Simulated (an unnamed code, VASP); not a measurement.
# Two plane-wave programs on Al3GaO6

File INCAR:

```
PREC = Accurate
ENCUT = 600
EDIFF = 1E-7
ISMEAR = 0
SIGMA = 0.1
LREAL = F
LASPH = T
NELM = 120
ALGO = Normal
ISIF = 3
LWAVE = F
LCHARG = F
GGA = PE
IBRION = 2
NSW = 90
EDIFFG = -0.04
GGA_COMPAT = F
NELMIN = 4
```

The input KPOINTS:

```
regular mesh
0
Gamma
  6 6 6
```

Contents of POSCAR:

```
Al3GaO6
1.0
    2.6684421100      1.5406257700      4.8563535600
   -2.6684421100      1.5406257700      4.8563535600
    0.0000000000     -3.0812515400      4.8563535600
Al Ga O
3 1 6
Direct
    0.8521600100      0.8521600100      0.8521600100
    0.6478399900      0.6478399900      0.6478399900
    0.1478399900      0.1478399900      0.1478399900
    0.3521600100      0.3521600100      0.3521600100
    0.0566800200      0.4433199800      0.7500000000
    0.7500000000      0.0566800200      0.4433199800
    0.4433199800      0.7500000000      0.0566800200
    0.9433199800      0.5566800200      0.2500000000
    0.2500000000      0.9433199800      0.5566800200
    0.5566800200      0.2500000000      0.9433199800
```

Input for the unnamed code:

```yaml
crystal:
  lattice:
    - [2.66844211, 1.54062577, 4.85635356]
    - [-2.66844211, 1.54062577, 4.85635356]
    - [0.0, -3.08125154, 4.85635356]
  atoms:
    - { symbol: Al, position: [0.85216001, 0.85216001, 0.85216001] }
    - { symbol: Al, position: [0.64783999, 0.64783999, 0.64783999] }
    - { symbol: Al, position: [0.14783999, 0.14783999, 0.14783999] }
    - { symbol: Ga, position: [0.35216001, 0.35216001, 0.35216001] }
    - { symbol: O, position: [0.05668002, 0.44331998, 0.75] }
    - { symbol: O, position: [0.75, 0.05668002, 0.44331998] }
    - { symbol: O, position: [0.44331998, 0.75, 0.05668002] }
    - { symbol: O, position: [0.94331998, 0.55668002, 0.25] }
    - { symbol: O, position: [0.25, 0.94331998, 0.55668002] }
    - { symbol: O, position: [0.55668002, 0.25, 0.94331998] }
basis:
  ecutwfc: 420
kpoints:
  mp_grid: { grid: [6, 6, 6] }
hamiltonian:
  xc: pbe
scf:
  occupations: { method: gaussian, width: 0.1 }
  lower_state_search: "off"
output:
  forces: true
  stress: true
  eigenvalues: true
relax:
  adjacent_minimum: "off"
  f_tol: 0.04
  max_steps: 70
  cell: { stress_tol: 0.4 }
```

Alike in both runs: task relaxation of cell and atoms; functional PBE; k mesh 6 × 6 × 6; occupations gaussian, width 0.1 eV; no spin polarisation.

```csv
,VASP,unnamed code
version,VASP 6.6.1,unnamed code
potentials or method,"VASP PAW PBE potentials, release 64 (Al, Ga_d, O)","scalar-relativistic, plane waves, PAW"
plane-wave cutoff (eV),600,420
valence electrons in the cell,58,58
```

```csv
,VASP,unnamed code,unnamed code less VASP
"gap on the k mesh at the Fermi level, each at its own relaxed structure (eV)",4.56,4.56,+0.004
relaxed volume (Å³/atom),9.06,9.07,+0.012
relaxed length of the cell vector where the two differ most in proportion (Å),5.232,5.234,+0.0025
```

Noted on VASP's run: the volume moved by over 15 %.

Cost of the runs:

|  | unnamed code | VASP |
| --- | --- | --- |
| wall time | 70 s | not given |
| run on | 4 threads | 1 core |
| processor | Intel Xeon at 2.7 GHz | Intel Xeon 6975P-C (Granite Rapids) |
| launch command | `dft run input.yaml --threads 4 --pin off --max-ram 8192MiB --backend cpu --events-out ev --progress --plain --runs-dir out` | `mpirun -np 1 vasp_std > vasp.out` |

Each time is that of a single run on a host shared with other jobs, which can slow it. The unnamed code's time covers its whole relaxation, of 10 steps. The unnamed code was a development build.
